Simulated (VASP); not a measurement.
# WS2 in VASP: single point with PBE

Aim: the single point of WS2 with PBE.

Everything below comes from runs of VASP 6.6.1. Logs are shortened: lines on timing, memory, paths and dates and some standing lists are left out, and cuts for length are marked.

## 1. The cell of the first run

The cell holds a slab with vacuum, 6 atoms: a = 3.171 Å, b = 3.171 Å, c = 43.900 Å, α = 90.00°, β = 90.00°, γ = 120.00°.

## 2. Single point, PBE, non-collinear spin, zero start, spin-orbit coupling

Contents of INCAR:

```
SYSTEM = WS2
  ALGO = Normal
  DIPOL = 0.5 0.5 0.319
  EDIFF = 1E-6
  ENCUT = 400
  GGA = PE
  GGA_COMPAT = .FALSE.
  IDIPOL = 3
  ISIF = 2
  ISMEAR = 0
  LASPH = .TRUE.
  LCHARG = .FALSE.
  LDIPOL = .TRUE.
  LMAXMIX = 4
  LORBIT = 11
  LORBMOM = .TRUE.
  LREAL = .FALSE.
  LSORBIT = .TRUE.
  LWAVE = .FALSE.
  MAGMOM = 0 0 0 0 0 0 0 0 0 0 0 0 0 0 0 0 0 0
  NBANDS = 68
  NELM = 200
  NELMDL = -8
  PREC = Accurate
  SIGMA = 0.01
```

Contents of KPOINTS:

```
k-points
0
G
  6 6 1
  0 0 0
```

Contents of POSCAR:

```
WS2
1.0
    3.1705402945      0.0000000000      0.0000000000
   -1.5852701472      2.7457684387      0.0000000000
    0.0000000000      0.0000000000     43.9001414432
W S
2 4
Direct
    0.3333333333      0.6666666667      0.2476697909
    0.6666666667      0.3333333333      0.3901476353
    0.6666666667      0.3333333333      0.2832463082
    0.6666666667      0.3333333333      0.2120821935
    0.0000000000      0.0000000000      0.4257287168
    0.0000000000      0.0000000000      0.3545588258
```

Potentials or basis: VASP PAW PBE potentials, release 64 (W_sv, S).

Launch:

```sh
$ cat potpaw_PBE.64/W_sv/POTCAR potpaw_PBE.64/S/POTCAR > POTCAR
$ mpirun -np 1 vasp_ncl > vasp.out
```

OUTCAR:

```text
SYSTEM = WS2
   EDIFF = 1E-6
   ENCUT = 400
   GGA = PE
   ISIF = 2
   ISMEAR = 0
   LASPH = .TRUE.
   LORBIT = 11
   LREAL = .FALSE.
   LSORBIT = .TRUE.
   NELM = 200
   NELMDL = -8
   PREC = Accurate

 ion  position               nearest neighbor table
   1  0.333  0.667  0.248-   3 2.41   3 2.41   3 2.41   4 2.41   4 2.41   4 2.41
   2  0.667  0.333  0.390-   5 2.41   5 2.41   5 2.41   6 2.41   6 2.41   6 2.41
   3  0.667  0.333  0.283-   1 2.41   1 2.41   1 2.41
   4  0.667  0.333  0.212-   1 2.41   1 2.41   1 2.41
   5  0.000  0.000  0.426-   2 2.41   2 2.41   2 2.41
   6  0.000  0.000  0.355-   2 2.41   2 2.41   2 2.41

  LATTYP: Found a hexagonal cell.
 ALAT       =     3.1705402945
 C/A-ratio  =    13.8462651048

  Lattice vectors:

 A1 = (   3.1705402945,   0.0000000000,   0.0000000000)
 A2 = (  -1.5852701472,   2.7457684387,   0.0000000000)
 A3 = (   0.0000000000,   0.0000000000,  43.9001414432)

Analysis of symmetry for initial positions (statically):
=====================================================================
 Subroutine PRICEL returns:
 Original cell was already a primitive cell.

 Routine SETGRP: Setting up the symmetry group for a
 hexagonal supercell.

 Subroutine GETGRP returns: Found  6 space group operations
 (whereof  6 operations were pure point group operations)
 out of a pool of 24 trial point group operations.

The static configuration has the point symmetry C_3v.

Analysis of symmetry for dynamics (positions and initial velocities):
=====================================================================
 Subroutine PRICEL returns:
 Original cell was already a primitive cell.

 Routine SETGRP: Setting up the symmetry group for a
 hexagonal supercell.

 Subroutine GETGRP returns: Found  6 space group operations
 (whereof  6 operations were pure point group operations)
 out of a pool of 24 trial point group operations.

The dynamic configuration has the point symmetry C_3v.

Analysis of structural, dynamic, and magnetic symmetry:
=====================================================================
 Subroutine PRICEL returns:
 Original cell was already a primitive cell.

 Routine SETGRP: Setting up the symmetry group for a
 hexagonal supercell.

 Subroutine GETGRP returns: Found  6 space group operations
 (whereof  6 operations were pure point group operations)
 out of a pool of 24 trial point group operations.

The overall configuration has the point symmetry C_3v.

 Subroutine INISYM returns: Found  6 space group operations
 (whereof  6 operations are pure point group operations),
 and found     1 'primitive' translations

----------------------------------------------------------------------------------------

                                     Primitive cell

  volume of cell :     382.1757

  direct lattice vectors                    reciprocal lattice vectors
     3.170540294  0.000000000  0.000000000     0.315403656  0.182098386  0.000000000
    -1.585270147  2.745768439  0.000000000     0.000000000  0.364196771  0.000000000
     0.000000000  0.000000000 43.900141443     0.000000000  0.000000000  0.022778970

  length of vectors
     3.170540294  3.170540294 43.900141443     0.364196771  0.364196771  0.022778970

  position of ions in fractional coordinates (direct lattice)
     0.333333333  0.666666667  0.247669791
     0.666666667  0.333333333  0.390147635
     0.666666667  0.333333333  0.283246308
     0.666666667  0.333333333  0.212082194
     0.000000000  0.000000000  0.425728717
     0.000000000  0.000000000  0.354558826

  ion indices of the primitive-cell ions
   primitive index   ion index
                 1           1
                 2           2
                 3           3
                 4           4
[... 122 lines left out ...]
      1     -76.2311      1.00000
      2     -76.2311      1.00000
      3     -76.1821      1.00000
      4     -76.1821      1.00000
      5     -46.2994      1.00000
      6     -46.2994      1.00000
[... 659 lines left out ...]
     63       2.1457      0.00000
     64       2.1948      0.00000
 [bands above 64 left out]

------------------------ aborting loop because EDIFF is reached ----------------------------------------

 vacuum level on the upper side and lower side of the slab       (xc-potential included)        -0.173        -0.124

  FORCE on cell =-STRESS in cart. coord.  units (eV):
  Direction    XX          YY          ZZ          XY          YZ          ZX
  --------------------------------------------------------------------------------------
  -------------------------------------------------------------------------------------
  Total        2.0203883      2.0203883      2.4811589      0.0000000     -0.0000000      0.0000000
  in kB        8.4699787      8.4699787     10.4016458      0.0000000     -0.0000000      0.0000000
  external PRESSURE =       9.1138677 kB  Pullay stress =       0.0000000 kB

 VOLUME and BASIS-vectors are now :
 -----------------------------------------------------------------------------
  energy-cutoff  :      400.00
  volume of cell :      382.18
      direct lattice vectors                 reciprocal lattice vectors
     3.170540294  0.000000000  0.000000000     0.315403656  0.182098386  0.000000000
    -1.585270147  2.745768439  0.000000000     0.000000000  0.364196771  0.000000000
     0.000000000  0.000000000 43.900141443     0.000000000  0.000000000  0.022778970

 POSITION                                       TOTAL-FORCE (eV/Angst)
 -----------------------------------------------------------------------------------
     -0.00000      1.83051     10.87274         0.000000     -0.000000     -0.022401
      1.58527      0.91526     17.12754         0.000000     -0.000000      0.021097
      1.58527      0.91526     12.43455        -0.000000     -0.000000      0.234347
      1.58527      0.91526      9.31044        -0.000000      0.000000     -0.334262
      0.00000      0.00000     18.68955        -0.000000      0.000000      0.334157
      0.00000      0.00000     15.56518        -0.000000      0.000000     -0.232938
 -----------------------------------------------------------------------------------
    total drift:                               -0.000000      0.000000     -0.001044

  FREE ENERGIE OF THE ION-ELECTRON SYSTEM (eV)
  ---------------------------------------------------
  free  energy   TOTEN  =       -48.8034991433 eV

  energy  without entropy=      -48.8034991433  energy(sigma->0) =      -48.80349914

 vacuum level on the upper side and lower side of the slab         3.338         3.388

 orbital moment (x)

 # of ion     p       d       tot
 ----------------------------------------
  1        -0.000   0.000   0.000
  2        -0.000  -0.000  -0.000
  3         0.000   0.000   0.000
  4        -0.000   0.000  -0.000
  5        -0.000   0.000  -0.000
  6         0.000   0.000   0.000
 ----------------------------------------
            0.000  -0.000   0.000

 orbital moment (y)

 # of ion     p       d       tot
 ----------------------------------------
  1         0.000  -0.000  -0.000
  2        -0.000  -0.000  -0.000
  3         0.000   0.000   0.000
  4         0.000   0.000   0.000
  5         0.000   0.000   0.000
  6        -0.000   0.000  -0.000
 ----------------------------------------
            0.000  -0.000   0.000

 orbital moment (z)

 # of ion     p       d       tot
 ----------------------------------------
  1        -0.000   0.000  -0.000
  2         0.000   0.000   0.000
  3         0.000   0.000   0.000
  4         0.000   0.000   0.000
  5         0.000   0.000   0.000
  6         0.000   0.000   0.000
 ----------------------------------------
           -0.000   0.000  -0.000

 Spin-Orbit-Coupling matrix elements

 Ion:    1  E_soc:     -1.4908490
 l=   1
     0.0000000    -0.2213315    -0.2223052
    -0.2213315     0.0000000    -0.2213315
    -0.2223052    -0.2213315     0.0000000
 l=   2
     0.0000000    -0.0051165     0.0000000    -0.0051165    -0.0224291
    -0.0051165     0.0000000    -0.0165973    -0.0043666    -0.0051165
     0.0000000    -0.0165973     0.0000000    -0.0165973     0.0000000
    -0.0051165    -0.0043666    -0.0165973     0.0000000    -0.0051165
    -0.0224291    -0.0051165     0.0000000    -0.0051165     0.0000000
 l=   3
     0.0000000     0.0000000     0.0000000     0.0000000     0.0000000     0.0000000     0.0000000
     0.0000000     0.0000000     0.0000000     0.0000000     0.0000000     0.0000000     0.0000000
     0.0000000     0.0000000     0.0000000     0.0000000     0.0000000     0.0000000     0.0000000
     0.0000000     0.0000000     0.0000000     0.0000000     0.0000000     0.0000000     0.0000000
[... 89 lines left out ...]
 l=   2
     0.0000000     0.0000000     0.0000000     0.0000000     0.0000000
     0.0000000     0.0000000     0.0000000     0.0000000     0.0000000
     0.0000000     0.0000000     0.0000000     0.0000000     0.0000000
     0.0000000     0.0000000     0.0000000     0.0000000     0.0000000
     0.0000000     0.0000000     0.0000000     0.0000000     0.0000000
 l=   3
     0.0000000     0.0000000     0.0000000     0.0000000     0.0000000     0.0000000     0.0000000
     0.0000000     0.0000000     0.0000000     0.0000000     0.0000000     0.0000000     0.0000000
     0.0000000     0.0000000     0.0000000     0.0000000     0.0000000     0.0000000     0.0000000
     0.0000000     0.0000000     0.0000000     0.0000000     0.0000000     0.0000000     0.0000000
     0.0000000     0.0000000     0.0000000     0.0000000     0.0000000     0.0000000     0.0000000
     0.0000000     0.0000000     0.0000000     0.0000000     0.0000000     0.0000000     0.0000000
     0.0000000     0.0000000     0.0000000     0.0000000     0.0000000     0.0000000     0.0000000

 total charge

# of ion       s       p       d       tot
------------------------------------------
    1        2.321   6.334   3.392  12.047
    2        2.321   6.334   3.392  12.047
    3        1.360   2.366   0.000   3.726
    4        1.359   2.366   0.000   3.725
    5        1.359   2.366   0.000   3.725
    6        1.360   2.365   0.000   3.725
--------------------------------------------------
tot         10.078  22.133   6.784  38.994

 magnetization (x)

# of ion       s       p       d       tot
------------------------------------------
    1        0.000  -0.000  -0.000  -0.000
    2        0.000   0.000  -0.000  -0.000
    3        0.000   0.000   0.000   0.000
    4        0.000   0.000   0.000   0.000
    5        0.000   0.000   0.000   0.000
    6        0.000   0.000   0.000   0.000
--------------------------------------------------
tot          0.000   0.000  -0.000   0.000

 magnetization (y)

# of ion       s       p       d       tot
------------------------------------------
    1        0.000   0.000   0.000   0.000
    2        0.000   0.000   0.000   0.000
    3        0.000   0.000   0.000   0.000
    4        0.000   0.000   0.000   0.000
    5        0.000   0.000   0.000   0.000
    6        0.000   0.000   0.000   0.000
--------------------------------------------------
tot          0.000   0.000   0.000   0.000

 magnetization (z)

# of ion       s       p       d       tot
------------------------------------------
    1       -0.000   0.000   0.000   0.000
    2        0.000   0.000  -0.000   0.000
    3        0.000   0.000   0.000   0.000
    4       -0.000   0.000   0.000  -0.000
    5       -0.000   0.000   0.000  -0.000
    6        0.000   0.000   0.000   0.000
--------------------------------------------------
tot         -0.000   0.000  -0.000   0.000
```

Run time: 16 min. Hardware: 1 thread of Intel Xeon Platinum 8259CL at 2.50GHz (Skylake/Cascade Lake), shared host; peak memory 1.1 GiB.

What came out:

```yaml
Free_energy: -48.8035 eV
Largest_force: 0.334 eV/Å
Net_moment: 0.00 μB per cell
Valence_electrons_inside_the_program's_atomic_spheres: W 12.05; S 3.73
```

Forces in eV/Å, atoms in the order of the input:
```
W    0.000  0.000 -0.022
W    0.000  0.000  0.021
S    0.000  0.000  0.234
S    0.000  0.000 -0.334
S    0.000  0.000  0.334
S    0.000  0.000 -0.233
```

Moments on the atoms (μB; x, y, z):
```
W   0.00 0.00 0.00
W   0.00 0.00 0.00
S   0.00 0.00 0.00
S   0.00 0.00 0.00
S   0.00 0.00 0.00
S   0.00 0.00 0.00
```

Caveat: the k points lie up to 0.38 Å⁻¹ apart.
